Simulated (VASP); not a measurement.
# BN in VASP: further runs, part 2 of 2

VASP 6.6.1. The steps go on from the part before.

### 3 G0W0 quasiparticle levels, PBE

Contents of POSCAR:

```
BN
1.0
    2.5040000000      0.0000000000      0.0000000000
   -1.2520000000      2.1685276111      0.0000000000
    0.0000000000      0.0000000000     10.0000000000
B N
1 1
Direct
    0.3333333333      0.6666666667      0.5000000000
    0.6666666667      0.3333333333      0.5000000000
```

Contents of INCAR.step1:

```
SYSTEM = BN
  PREC = Accurate
  ENCUT = 500
  EDIFF = 1E-8
  ISMEAR = 0
  SIGMA = 0.01
  LREAL = .FALSE.
  LASPH = .TRUE.
  NELM = 100
  ALGO = Normal
  LWAVE = .TRUE.
  LCHARG = .FALSE.
  GGA = PE
```

Contents of INCAR.step2:

```
SYSTEM = BN
  PREC = Accurate
  ENCUT = 500
  EDIFF = 1E-8
  ISMEAR = 0
  SIGMA = 0.01
  LREAL = .FALSE.
  LASPH = .TRUE.
  NELM = 1
  ALGO = Exact
  LWAVE = .TRUE.
  LCHARG = .FALSE.
  GGA = PE
  NBANDS = 273
  LOPTICS = .TRUE.
  ISTART = 1
```

Contents of INCAR.step3:

```
SYSTEM = BN
  PREC = Accurate
  ENCUT = 500
  EDIFF = 1E-8
  ISMEAR = 0
  SIGMA = 0.01
  LREAL = .FALSE.
  LASPH = .TRUE.
  ALGO = EVGW0
  LWAVE = .FALSE.
  LCHARG = .FALSE.
  GGA = PE
  NELMGW = 1
  NBANDS = 273
  ENCUTGW = 113.3
  NOMEGA = 48
  PRECFOCK = Fast
  ISTART = 1
  NBANDSGW = 12
```

Contents of KPOINTS:

```
regular mesh
0
G
  3 3 1
  0 0 0
```

Potentials or basis: VASP PAW PBE potentials, release 64 (B_GW, N_GW).

Started as:

```sh
> cat potpaw_PBE.64/B_GW/POTCAR potpaw_PBE.64/N_GW/POTCAR > POTCAR
> cp INCAR.step1 INCAR
> mpirun -np 1 vasp_std > vasp.out
> cp INCAR.step2 INCAR
> mpirun -np 1 vasp_std > vasp.out
> cp INCAR.step3 INCAR
> mpirun -np 1 vasp_std > vasp.out
```

OUTCAR:

```text
SYSTEM = BN
   PREC = Accurate
   ENCUT = 500
   EDIFF = 1E-8
   ISMEAR = 0
   LREAL = .FALSE.
   LASPH = .TRUE.
   GGA = PE
   NELMGW = 1
   ENCUTGW = 113.3
   PRECFOCK = Fast
   ISTART = 1

 ion  position               nearest neighbor table
   1  0.333  0.667  0.500-   2 1.45   2 1.45   2 1.45
   2  0.667  0.333  0.500-   1 1.45   1 1.45   1 1.45

  LATTYP: Found a hexagonal cell.
 ALAT       =     2.5040000000
 C/A-ratio  =     3.9936102236

  Lattice vectors:

 A1 = (   2.5040000000,   0.0000000000,   0.0000000000)
 A2 = (  -1.2520000000,   2.1685276111,   0.0000000000)
 A3 = (   0.0000000000,   0.0000000000,  10.0000000000)

Analysis of symmetry for initial positions (statically):
=====================================================================
 Subroutine PRICEL returns:
[... 145 lines left out ...]
   NELMHF              =     1    number of iterations in the inner HF iteration
   NKREDLFX            =     1    NKREDLFY  =   1   NKREDLFZ  =   1
 non-spin polarized calculation
 Gauss-broadening in eV      SIGMA  =   0.01
  energy-cutoff  :      500.00
  volume of cell :       54.30
 maximum number of plane-waves:      1386
 NGX is ok and might be reduce to    18
  NGX = 12; NGY = 12; NGZ = 48
   NGX =  9   NGY =  9   NGZ = 37
 maximum number of plane-waves:       156
 NGX is ok and might be reduce to    10

 QP shifts <psi_nk| G(iteration)W_0 |psi_nk>: iteration 1
 for sc-GW calculations column KS-energies equals QP-energies in previous step
 and V_xc(KS)=  KS-energies - (<T + V_ion + V_H > + <T+V_H+V_ion>^1  + <V_x>^1)

 k-point   1 :       0.0000    0.0000    0.0000
  band No.  KS-energies  QP-energies   sigma(KS)   V_xc(KS)     V^pw_x(r,r')   Z            occupation Imag(sigma)

      1     -20.7440     -23.5229     -19.4880     -16.0994     -26.7179       0.8201       2.0000       1.3575
      2      -8.3323     -10.2948     -15.5766     -13.0128     -18.5450       0.7655       2.0000       0.2349
      3      -4.4010      -6.1882     -20.3764     -18.1781     -23.0027       0.8130       2.0000       0.1175
      4      -4.4010      -6.1882     -20.3764     -18.1781     -23.0027       0.8130       2.0000       0.1175
      5       1.4564       1.5130      -3.2963      -3.3610      -1.1317       0.8736       0.0000      -0.0774
      6       3.1035       3.2213      -3.2578      -3.3931      -1.1867       0.8708       0.0000      -0.0784
      7       4.1760       3.8707      -3.2511      -2.9026      -1.1862       0.8761       0.0000      -0.0758
      8       8.1983       9.0104      -6.8848      -7.8935      -3.5925       0.8051       0.0000      -0.1731
      9       8.5072      10.9230     -11.2865     -14.2711      -7.0091       0.8094       0.0000      -0.1058
     10       8.5072      10.9230     -11.2865     -14.2711      -7.0091       0.8094       0.0000      -0.1058
     11       9.2060      10.1259      -7.5005      -8.6316      -3.9400       0.8134       0.0000      -0.1404
     12      11.3007      12.5295      -7.9239      -9.3901      -3.0378       0.8381       0.0000      -0.6633
[... 20 lines left out ...]
      1     -17.0651     -19.5832     -20.7209     -17.6389     -27.1759       0.8171       2.0000       1.0195
      2     -10.9918     -13.0162     -18.2774     -15.5846     -21.9879       0.7518       2.0000       0.2580
      3     -10.2494     -12.5433     -18.8431     -15.8801     -22.4992       0.7742       2.0000       0.2141
      4      -3.0593      -4.6071     -18.3262     -16.4010     -20.2136       0.8039       2.0000       0.1061
      5       1.5971       3.1273      -8.9466     -10.8329      -5.1122       0.8112       0.0000      -0.1009
      6       9.2660      10.1156      -5.8376      -6.8503      -2.4552       0.8390       0.0000      -0.1294
      7      10.2734      11.5321      -8.3283      -9.9271      -4.2484       0.7873       0.0000      -0.2452
      8      11.4825      12.1644      -5.4038      -6.2147      -2.3125       0.8409       0.0000      -0.1565
      9      11.9469      12.1666      -3.2767      -3.5294      -0.8326       0.8691       0.0000      -0.1469
     10      13.2472      13.4934      -3.1529      -3.4361      -0.7066       0.8692       0.0000      -0.1982
     11      13.5050      13.2965      -3.4769      -3.2375      -1.2035       0.8708       0.0000      -0.1440
     12      13.9052      13.8790      -2.5700      -2.5403      -0.2691       0.8820       0.0000      -0.2003
```

Wall time 45 s (1 thread of Intel Xeon 8259CL, shared host); peak memory 0.35 GiB.

Results:

* Quasiparticle gap: 6.12 eV
* Least direct quasiparticle gap: 7.70 eV
* Band gap of the starting levels on the mesh: 4.52 eV
* Least direct gap of the starting levels on the mesh: 4.66 eV

Caveat: the k points lie up to 0.97 Å⁻¹ apart; bands, screening cutoff and mesh are small and nothing is extrapolated, so the quasiparticle values aren't converged.

### 4 G0W0 quasiparticle levels, PBE

POSCAR is that of step 3.

Contents of INCAR.step1:

```
PREC = Accurate ; ENCUT = 500
EDIFF = 1E-8 ; ISMEAR = 0
SIGMA = 0.01 ; LREAL = F
LASPH = T ; NELM = 100
ALGO = Normal ; LWAVE = T
LCHARG = F ; GGA = PE
```

Contents of INCAR.step2:

```
PREC = Accurate ; ENCUT = 500
EDIFF = 1E-8 ; ISMEAR = 0
SIGMA = 0.01 ; LREAL = F
LASPH = T ; NELM = 1
ALGO = Exact ; LWAVE = T
LCHARG = F ; GGA = PE
NBANDS = 183 ; LOPTICS = T
ISTART = 1
```

Contents of INCAR.step3:

```
PREC = Accurate ; ENCUT = 500
EDIFF = 1E-8 ; ISMEAR = 0
SIGMA = 0.01 ; LREAL = F
LASPH = T ; ALGO = EVGW0
LWAVE = F ; LCHARG = F
GGA = PE ; NELMGW = 1
NBANDS = 183 ; ENCUTGW = 86.7
NOMEGA = 48 ; PRECFOCK = Fast
ISTART = 1 ; NBANDSGW = 12
```

Contents of KPOINTS:

```
Automatic mesh
0
Gamma
  12 12 1
```

Potentials or basis: VASP PAW PBE potentials, release 64 (B_GW, N_GW).

Started as:

```sh
> cat potpaw_PBE.64/B_GW/POTCAR potpaw_PBE.64/N_GW/POTCAR > POTCAR
> cp INCAR.step1 INCAR
> mpirun -np 1 vasp_std > vasp.out
> cp INCAR.step2 INCAR
> mpirun -np 1 vasp_std > vasp.out
> cp INCAR.step3 INCAR
> mpirun -np 1 vasp_std > vasp.out
```

OUTCAR:

```text
PREC = Accurate
   ENCUT = 500
   EDIFF = 1E-8
   ISMEAR = 0
   LREAL = F
   LASPH = T
   GGA = PE
   NELMGW = 1
   ENCUTGW = 86.7
   PRECFOCK = Fast
   ISTART = 1

 ion  position               nearest neighbor table
   1  0.333  0.667  0.500-   2 1.45   2 1.45   2 1.45
[... 196 lines left out ...]
      2      -8.3528      -9.8999     -15.2000     -13.0420     -18.5826       0.7169       2.0000       0.1940
      3      -4.4482      -5.5938     -19.6218     -18.1756     -22.5674       0.7922       2.0000       0.1004
      4      -4.4482      -5.5938     -19.6218     -18.1756     -22.5674       0.7922       2.0000       0.1004
      5       1.4588       1.8923      -2.8766      -3.3627      -1.1365       0.8916       0.0000      -0.0451
      6       3.1032       3.6645      -2.7689      -3.3992      -1.1897       0.8906       0.0000      -0.0423
      7       4.1746       4.3276      -2.7376      -2.9074      -1.2027       0.9008       0.0000      -0.0408
      8       8.1799       9.2402      -6.6369      -7.9457      -3.6186       0.8101       0.0000      -0.1465
      9       8.4962      10.6690     -11.5600     -14.2771      -7.2812       0.7997       0.0000      -0.0740
     10       8.4962      10.6690     -11.5600     -14.2771      -7.2812       0.7997       0.0000      -0.0740
     11       9.1898      10.2366      -7.3980      -8.6682      -4.0775       0.8242       0.0000      -0.0966
     12      11.2898      12.5939      -7.7047      -9.3327      -3.0229       0.8010       0.0000      -0.5325
[... 276 lines left out ...]
      1     -17.1114     -19.1586     -20.1527     -17.6384     -27.1695       0.8142       2.0000       1.0399
      2     -11.0214     -12.5005     -17.6662     -15.5959     -22.0028       0.7144       2.0000       0.2172
      3     -10.2783     -11.9613     -18.2099     -15.8935     -22.5241       0.7265       2.0000       0.1819
      4      -3.1053      -4.1279     -17.7225     -16.4141     -19.7621       0.7816       2.0000       0.0742
      5       1.5959       2.8843      -9.2658     -10.8678      -5.5546       0.8043       0.0000      -0.0691
      6       9.2796      10.1254      -5.8676      -6.8451      -2.4911       0.8652       0.0000      -0.2106
      7      10.2509      11.4901      -8.3892      -9.9866      -4.2831       0.7758       0.0000      -0.2208
      8      11.4849      12.2879      -5.2807      -6.2409      -2.3215       0.8362       0.0000      -0.1464
      9      11.9512      12.4874      -2.9068      -3.5208      -0.8211       0.8734       0.0000      -0.1355
     10      13.2484      13.8502      -2.7449      -3.4314      -0.7019       0.8768       0.0000      -0.1774
     11      13.4995      13.7765      -2.9081      -3.2211      -1.1940       0.8851       0.0000      -0.1149
     12      13.9072      14.2920      -2.1103      -2.5422      -0.2739       0.8908       0.0000      -0.1773
```

OUTCAR.step1:

```text
PREC = Accurate
   ENCUT = 500
   EDIFF = 1E-8
   ISMEAR = 0
   LREAL = F
   LASPH = T
[... 421 lines left out ...]
 -----------------------------------------------------------------------------------
     -0.00000      1.44569      5.00000        -0.000000      0.000000      0.000000
      1.25200      0.72284      5.00000         0.000000      0.000000      0.000000
 -----------------------------------------------------------------------------------
    total drift:                               -0.000002      0.000001      0.000000

  FREE ENERGIE OF THE ION-ELECTRON SYSTEM (eV)
  ---------------------------------------------------
  free  energy   TOTEN  =       -17.6190672151 eV

  energy  without entropy=      -17.6190672151  energy(sigma->0) =      -17.61906722
```

OUTCAR.step2:

```text
PREC = Accurate
   ENCUT = 500
   EDIFF = 1E-8
   ISMEAR = 0
   LREAL = F
[... 909 lines left out ...]
     0.00000     2.29241     2.29241     1.57088    -0.00000    -0.00000    -0.00000
     1.79939     2.38565     2.38565     1.58198    -0.00000    -0.00000    -0.00000
     3.59878     2.86937     2.86937     1.61927    -0.00000    -0.00000    -0.00000
     5.39816     0.92982     0.92982     1.69757    -0.00000    -0.00000    -0.00000
     7.19755    -0.16473    -0.16473     1.86717    -0.00000    -0.00000    -0.00000
     8.99694     1.19018     1.19018     2.43146    -0.00000    -0.00000    -0.00000
[... 92 lines left out ...]
   176.34003     0.99334     0.99334     0.99332     0.00000     0.00000     0.00000
   178.13942     0.99349     0.99349     0.99347     0.00000     0.00000     0.00000
```

Wall time 11 min (1 thread of Intel Xeon Platinum 8259CL at 2.50GHz (Skylake/Cascade Lake), shared host); peak memory 0.91 GiB.

What came out:

```yaml
Quasiparticle_gap: 6.02 eV
Least_direct_quasiparticle_gap: 7.01 eV
Band_gap_of_the_starting_levels_on_the_mesh: 4.56 eV
Least_direct_gap_of_the_starting_levels_on_the_mesh: 4.70 eV
```

Caveat: bands, screening cutoff and mesh are small and nothing is extrapolated, so the quasiparticle values aren't converged.
